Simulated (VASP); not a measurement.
# LiSc12 (I4/mmm) in VASP: single point with r2SCAN

Aim: the single point of LiSc12 with r2SCAN.

Program: VASP 6.6.1. These are calculated values, not measurements. Logs are shortened: lines on timing, memory, paths and dates and some standing lists are left out, and cuts for length are marked.

## Step 1: The cell of the first run

Symmetry: I4/mmm, No. 139, tetragonal system. The conventional cell has a = 9.598 Å, b = 9.598 Å, c = 5.322 Å, α = 90.00°, β = 90.00°, γ = 90.00°. Within 4.5 Å of Li (site symmetry 4/mmm) lie 20 Sc at 3.40 to 3.64 Å. Within 3.5 Å of Sc (site symmetry m2m) lie 13 Sc at 2.69 to 3.27 Å and 1 Li at 3.46 Å. Within 3.6 Å of Sc (site symmetry m2m) lie 10 Sc at 2.76 to 3.00 Å and 2 Li at 3.40 Å. Sc (site symmetry 2/m) has 10 Sc at 2.66 to 2.94 Å within 3.5 Å.

## Step 2: Single point, r2SCAN

Input file POSCAR:

```
LiSc12
1.0
    0.0000000000      0.0000000000      5.3221470000
    4.7990580000     -4.7990580000      2.6610730000
    4.7990580000      4.7990580000     -2.6610730000
Li Sc
1 12
Direct
    0.0000000000      0.0000000000      0.0000000000
    0.0000000000      0.3600000000      0.3600000000
    0.3600000000      0.6400000000      0.3600000000
    0.0000000000      0.6400000000      0.6400000000
    0.6400000000      0.3600000000      0.6400000000
    0.5000000000      0.7800000000      0.7800000000
    0.2800000000      0.2200000000      0.7800000000
    0.5000000000      0.2200000000      0.2200000000
    0.7200000000      0.7800000000      0.2200000000
    0.5000000000      0.0000000000      0.5000000000
    0.5000000000      0.5000000000      0.0000000000
    0.0000000000      0.0000000000      0.5000000000
    0.0000000000      0.5000000000      0.0000000000
```

Input file INCAR.step1:

```
ALGO = Normal ; EDIFF = 1E-4
ENCUT = 520 ; GGA = PE
ISMEAR = -1 ; KPAR = 2
LASPH = True ; LCHARG = False
LREAL = False ; LWAVE = True
NBANDS = 80 ; NELM = 60
PREC = Accurate ; SIGMA = 0.0239
```

Input file INCAR.step2:

```
ALGO = Normal ; EDIFF = 1E-7
ENCUT = 520 ; ISIF = 2
ISMEAR = -1 ; ISTART = 1
KPAR = 2 ; LASPH = True
LCHARG = False ; LMIXTAU = True
LREAL = False ; LWAVE = False
METAGGA = R2SCAN ; NBANDS = 80
NELM = 60 ; PREC = Accurate
SIGMA = 0.0239
```

Input file KPOINTS:

```
k-points
0
Gamma
  7 7 7
```

Potentials or basis: VASP PAW PBE potentials, release 64 (Li_sv, Sc_sv).

Launch:

```bash
$ cat potpaw_PBE.64/Li_sv/POTCAR potpaw_PBE.64/Sc_sv/POTCAR > POTCAR
$ cp INCAR.step1 INCAR
$ mpirun -np 2 vasp_std > vasp.out
$ cp INCAR.step2 INCAR
$ mpirun -np 2 vasp_std > vasp.out
```

OUTCAR:

```text
EDIFF = 1E-7
   ENCUT = 520
   ISIF = 2
   ISMEAR = -1
   ISTART = 1
   LASPH = True
   LREAL = False
   METAGGA = R2SCAN
   NELM = 60
   PREC = Accurate

 ion  position               nearest neighbor table
   1  0.000  0.000  0.000-
   2  0.000  0.360  0.360-   4 2.69  12 2.94  13 2.94  10 2.94  11 2.94   8 2.98   8 2.98   9 3.00
                             7 3.00   3 3.27   5 3.27   5 3.27   3 3.27
   3  0.360  0.640  0.360-   5 2.69  10 2.94  11 2.94  12 2.94  13 2.94   9 2.98   9 2.98   6 3.00
                             8 3.00   4 3.27   2 3.27   4 3.27   2 3.27
   4  0.000  0.640  0.640-   2 2.69  12 2.94  13 2.94  11 2.94  10 2.94   6 2.98   6 2.98   9 3.00
                             7 3.00   3 3.27   5 3.27   5 3.27   3 3.27
   5  0.640  0.360  0.640-   3 2.69  10 2.94  11 2.94  12 2.94  13 2.94   7 2.98   7 2.98   6 3.00
                             8 3.00   4 3.27   2 3.27   2 3.27   4 3.27
   6  0.500  0.780  0.780-  10 2.76  11 2.76  13 2.76  12 2.76   4 2.98   4 2.98   9 2.99   7 2.99
                             5 3.00   3 3.00
   7  0.280  0.220  0.780-  10 2.76  11 2.76  13 2.76  12 2.76   5 2.98   5 2.98   8 2.99   6 2.99
                             2 3.00   4 3.00
   8  0.500  0.220  0.220-  10 2.76  11 2.76  12 2.76  13 2.76   2 2.98   2 2.98   9 2.99   7 2.99
                             5 3.00   3 3.00
   9  0.720  0.780  0.220-  10 2.76  11 2.76  13 2.76  12 2.76   3 2.98   3 2.98   6 2.99   8 2.99
                             2 3.00   4 3.00
  10  0.500  0.000  0.500-  12 2.66  12 2.66   6 2.76   8 2.76   7 2.76   9 2.76   3 2.94   5 2.94
                             2 2.94   4 2.94
  11  0.500  0.500  0.000-  13 2.66  13 2.66   6 2.76   8 2.76   7 2.76   9 2.76   3 2.94   5 2.94
                             4 2.94   2 2.94
  12  0.000  0.000  0.500-  10 2.66  10 2.66   7 2.76   9 2.76   8 2.76   6 2.76   2 2.94   4 2.94
                             3 2.94   5 2.94
  13  0.000  0.500  0.000-  11 2.66  11 2.66   7 2.76   9 2.76   6 2.76   8 2.76   2 2.94   4 2.94
                             3 2.94   5 2.94

  LATTYP: Found a body centered tetragonal cell.
 ALAT       =     9.5981160000
 C/A-ratio  =     0.5544991330

  Lattice vectors:

 A1 = (   4.7990580000,  -4.7990580000,  -2.6610740000)
 A2 = (  -4.7990580000,   4.7990580000,  -2.6610730000)
 A3 = (   4.7990580000,   4.7990580000,   2.6610740000)

Analysis of symmetry for initial positions (statically):
=====================================================================
 Subroutine PRICEL returns:
 Original cell was already a primitive cell.

 Routine SETGRP: Setting up the symmetry group for a
 body centered tetragonal supercell.

 Subroutine GETGRP returns: Found 16 space group operations
 (whereof 16 operations were pure point group operations)
 out of a pool of 16 trial point group operations.

The static configuration has the point symmetry D_4h.

Analysis of symmetry for dynamics (positions and initial velocities):
=====================================================================
 Subroutine PRICEL returns:
 Original cell was already a primitive cell.

 Routine SETGRP: Setting up the symmetry group for a
 body centered tetragonal supercell.

 Subroutine GETGRP returns: Found 16 space group operations
 (whereof 16 operations were pure point group operations)
 out of a pool of 16 trial point group operations.

The dynamic configuration has the point symmetry D_4h.

 Subroutine INISYM returns: Found 16 space group operations
 (whereof 16 operations are pure point group operations),
 and found     1 'primitive' translations

----------------------------------------------------------------------------------------

                                     Primitive cell

  volume of cell :     245.1483

  direct lattice vectors                    reciprocal lattice vectors
     0.000000000  0.000000000  5.322147000     0.000000000  0.104187094  0.187894096
     4.799058000 -4.799058000  2.661073000     0.104187113 -0.104187113  0.000000000
     4.799058000  4.799058000 -2.661073000     0.104187113  0.104187113  0.000000000

  length of vectors
     5.322147000  7.289939978  7.289939978     0.214846787  0.147342829  0.147342829

  position of ions in fractional coordinates (direct lattice)
     0.000000000  0.000000000  0.000000000
     0.000000000  0.360000000  0.360000000
     0.360000000  0.640000000  0.360000000
     0.000000000  0.640000000  0.640000000
     0.640000000  0.360000000  0.640000000
     0.500000000  0.780000000  0.780000000
     0.280000000  0.220000000  0.780000000
     0.500000000  0.220000000  0.220000000
     0.720000000  0.780000000  0.220000000
     0.500000000  0.000000000  0.500000000
     0.500000000  0.500000000  0.000000000
     1.000000000  0.000000000  0.500000000
     0.000000000  0.500000000  0.000000000

  ion indices of the primitive-cell ions
   primitive index   ion index
                 1           1
                 2           2
                 3           3
                 4           4
                 5           5
                 6           6
                 7           7
                 8           8
                 9           9
                10          10
                11          11
                12          12
                13          13

----------------------------------------------------------------------------------------

 KPOINTS: k-points

Automatic generation of k-mesh.
 Grid dimensions read from file:
 generate k-points for:    7    7    7

 Generating k-lattice:

  Cartesian coordinates                     Fractional coordinates (reciprocal lattice)
     0.000000000  0.014883871  0.026842014     0.142857143  0.000000000  0.000000000
     0.014883873 -0.014883873  0.000000000     0.000000000  0.142857143  0.000000000
     0.014883873  0.014883873  0.000000000     0.000000000  0.000000000  0.142857143

  Length of vectors
     0.030692398  0.021048976  0.021048976

  Shift w.r.t. Gamma in fractional coordinates (k-lattice)
     0.000000000  0.000000000  0.000000000

 Subroutine IBZKPT returns following result:
 ===========================================

 Found     40 irreducible k-points:

 Following reciprocal coordinates:
            Coordinates               Weight
  0.000000  0.000000  0.000000      1.000000
  0.142857  0.000000  0.000000      8.000000
  0.285714 -0.000000  0.000000      8.000000
  0.428571  0.000000 -0.000000      8.000000
  0.000000  0.142857  0.000000      4.000000
  0.285714  0.142857  0.000000      8.000000
[... 16 lines left out ...]
 -0.285714  0.285714  0.142857      8.000000
  0.000000  0.428571  0.142857      8.000000
 [... further k-points ...]
   k-points           NKPTS =     40   k-points in BZ     NKDIM =     40   number of bands    NBANDS=     80
   number of dos      NEDOS =    301   number of ions     NIONS =     13
   total plane-waves  NPLWV = 116640
   dimension x,y,z NGX =    40 NGY =   54 NGZ =   54
   dimension x,y,z NGXF=    80 NGYF=  108 NGZF=  108
   ions per type =               1  12
   NGX,Y,Z   is equivalent  to a cutoff of  12.49, 12.31, 12.31 a.u.
   NGXF,Y,Z  is equivalent  to a cutoff of  24.99, 24.63, 24.63 a.u.
 SYSTEM =  unknown system
   PREC   = accura    normal or accurate (medium, high low for compatibility)
   ISTART =      1    job   : 0-new  1-cont  2-samecut
   ICHARG =      0    charge: 1-file 2-atom 10-const
   ISPIN  =      1    spin polarized calculation?
   LNONCOLLINEAR =      F non collinear calculations
   LSORBIT =      F    spin-orbit coupling
   LASPH  =      T    aspherical Exc in radial PAW
   ENCUT  =  520.0 eV  38.22 Ry    6.18 a.u.   9.90 13.55 13.55*2*pi/ulx,y,z
   NELM   =     60;   NELMIN=  2; NELMDL=  0     # of ELM steps
   EDIFF  = 0.1E-06   stopping-criterion for ELM
   LREAL  =      F    real-space projection
   EDIFFG = 0.1E-05   stopping-criterion for IOM
   NSW    =      0    number of steps for IOM
   IBRION =     -1    ionic relax: 0-MD 1-quasi-New 2-CG
   NFREE  =      0    steps in history (QN), initial steepest desc. (CG)
   ISIF   =      2    stress and relaxation
   ISYM   =      2    0-nonsym 1-usesym 2-fastsym
   POTIM  = 0.5000    time-step for ionic-motion
   TEBEG  =    0.0;   TEEND  =   0.0 temperature during run
   PSTRESS=    0.0 pullay stress
   NELECT =     135.0000    total number of electrons
   NUPDOWN=      -1.0000    fix difference up-down
   EMIN   =  10.00;   EMAX   =-10.00  energy-range for DOS
   EFERMI =   0.00;   METHOD = LEGACY
   ISMEAR =    -1;   SIGMA  =   0.02  broadening in eV -4-tet -1-fermi 0-gaus
   EFERMI_NEDOS =   21; number of points for ismear=-14 and -15
   IALGO  =     38    algorithm
   IMIX   =      4    mixing-type and parameters
     AMIX     =   0.40;   BMIX     =  1.00
     AMIX_MAG =   1.60;   BMIX_MAG =  1.00
  volume/ion in A,a.u.               =      18.86       127.26
  Fermi-wavevector in a.u.,A,eV,Ry     =   1.341868  2.535763 24.498783  1.800610
  Thomas-Fermi vector in A             =   2.470067
   LORBIT       =      0    0 simple, 1 ext, 2 COOP (PROOUT), +10 PAW based schemes
   METAGGA = R2SCAN    functional components
   LHFCALC =     F    Hartree Fock is set to
   AEXX    =    0.0000 exact exchange contribution
   IVDW    =     0    specifies the selected vdW correction
   LEPSILON=     F    determine dielectric tensor
   LRPA    =     F    only Hartree local field effects (RPA)
 non-spin polarized calculation
  energy-cutoff  :      520.00
  volume of cell :      245.15
 maximum number of plane-waves:      6633
   NGX = 19   NGY = 27   NGZ = 27

 number of electron     135.0000030 magnetization

 Free energy of the ion-electron system (eV)
  ---------------------------------------------------
  ext. energy  EPLUGINS =         0.00000000
  ---------------------------------------------------
  free energy    TOTEN  =      -126.87644128 eV

  energy without entropy =     -126.84124101  energy(sigma->0) =     -126.85884115

 E-fermi :   5.2032     XC(G=0): -11.4569

 val. band max:        5.2027312976   @ k =   0.2857  -0.4286   0.2857
 cond. band min:       5.2039711707   @ k =   0.1429   0.2857   0.1429
 fundamental gap:      0.0012398731
 Fermi energy:         5.2031514230

 k-point     1 :       0.0000    0.0000    0.0000
  band No.  band energies     occupation
      1     -45.8676      2.00000
      2     -45.7210      2.00000
      3     -45.7210      2.00000
      4     -45.6809      2.00000
      5     -45.6591      2.00000
      6     -45.6553      2.00000
[... 71 lines left out ...]
     78       5.8746      0.00000
     79       6.0641      0.00000

 k-point     2 :       0.1429    0.0000    0.0000
  band No.  band energies     occupation
      1     -45.8572      2.00000
      2     -45.7236      2.00000
      3     -45.7228      2.00000
      4     -45.6818      2.00000
      5     -45.6586      2.00000
      6     -45.6576      2.00000
[... 71 lines left out ...]
     78       5.8722      0.00000
     79       6.0630      0.00000
[... 1720 lines left out ...]
     78       6.0090      0.00000
     79       6.2982      0.00000

 k-point    24 :       0.0000    0.4286    0.1429
  band No.  band energies     occupation
      1     -45.8192      2.00000
      2     -45.7866      2.00000
      3     -45.7191      2.00000
      4     -45.7004      2.00000
      5     -45.6554      2.00000
      6     -45.6435      2.00000
[... 71 lines left out ...]
     78       6.1242      0.00000
     79       6.2123      0.00000

 [... further k-points ...]

 [bands above 79 left out]

------------------------ aborting loop because EDIFF is reached ----------------------------------------

  FORCE on cell =-STRESS in cart. coord.  units (eV):
  Direction    XX          YY          ZZ          XY          YZ          ZX
  --------------------------------------------------------------------------------------
  -------------------------------------------------------------------------------------
  Total       38.3838507     38.3838507     42.7741241      0.0000000      0.0000040      0.0000000
  in kB      250.8593341    250.8593341    279.5521575      0.0000000      0.0000261      0.0000000
  external PRESSURE =     260.4236085 kB  Pullay stress =       0.0000000 kB

 VOLUME and BASIS-vectors are now :
 -----------------------------------------------------------------------------
  energy-cutoff  :      520.00
  volume of cell :      245.15
      direct lattice vectors                 reciprocal lattice vectors
     0.000000000  0.000000000  5.322147000     0.000000000  0.104187094  0.187894096
     4.799058000 -4.799058000  2.661073000     0.104187113 -0.104187113  0.000000000
     4.799058000  4.799058000 -2.661073000     0.104187113  0.104187113  0.000000000

 POSITION                                       TOTAL-FORCE (eV/Angst)
 -----------------------------------------------------------------------------------
      0.00000      0.00000      0.00000         0.000000      0.000000      0.000000
      3.45532      0.00000      0.00000         0.132405      0.000000      0.000000
      4.79906     -1.34374      2.66107         0.000000      0.132405      0.000000
      6.14279      0.00000      0.00000        -0.132405      0.000000      0.000000
      4.79906      1.34374      2.66107         0.000000     -0.132405     -0.000000
      7.48653      0.00000      2.66107         1.047879      0.000000      0.000000
      4.79906      2.68747      0.00000         0.000000      1.047879      0.000000
      2.11159      0.00000      2.66107        -1.047879      0.000000      0.000000
      4.79906     -2.68747      5.32215         0.000000     -1.047879     -0.000000
      2.39953      2.39953      1.33054         0.000000      0.000000      0.000000
      2.39953     -2.39953      3.99161         0.000000      0.000000      0.000000
      2.39953      2.39953     -1.33054         0.000000      0.000000      0.000000
      2.39953     -2.39953      1.33054         0.000000      0.000000      0.000000
 -----------------------------------------------------------------------------------
    total drift:                               -0.000000     -0.000000      0.000000

  FREE ENERGIE OF THE ION-ELECTRON SYSTEM (eV)
  ---------------------------------------------------
  free  energy   TOTEN  =      -126.8764412804 eV

  energy  without entropy=     -126.8412410114  energy(sigma->0) =     -126.85884115
```

Wall time 18 min (2 MPI ranks of Intel Xeon 6975P-C (Granite Rapids), shared host); peak memory 0.71 GiB.

Results:

| Item | Value |
| --- | --- |
| Free energy | -126.8764 eV |
| Largest force | 1.048 eV/Å |
| Band gap on the k mesh | zero (an odd number of electrons rules out a gap without spin polarisation) |

Forces in eV/Å, atoms in the order of the input:
```
Li   0.000  0.000  0.000
Sc   0.132  0.000  0.000
Sc   0.000  0.132  0.000
Sc  -0.132  0.000  0.000
Sc   0.000 -0.132  0.000
Sc   1.048  0.000  0.000
Sc   0.000  1.048  0.000
Sc  -1.048  0.000  0.000
Sc   0.000 -1.048  0.000
Sc   0.000  0.000  0.000
Sc   0.000  0.000  0.000
Sc   0.000  0.000  0.000
Sc   0.000  0.000  0.000
```

Caveat: the cutoff is under 1.25 times the usual one of these potentials, so pressure, stress and relaxed cells hold a basis-set (Pulay) error; the PAW data sets were made with another functional, which shifts forces and pressure a little.
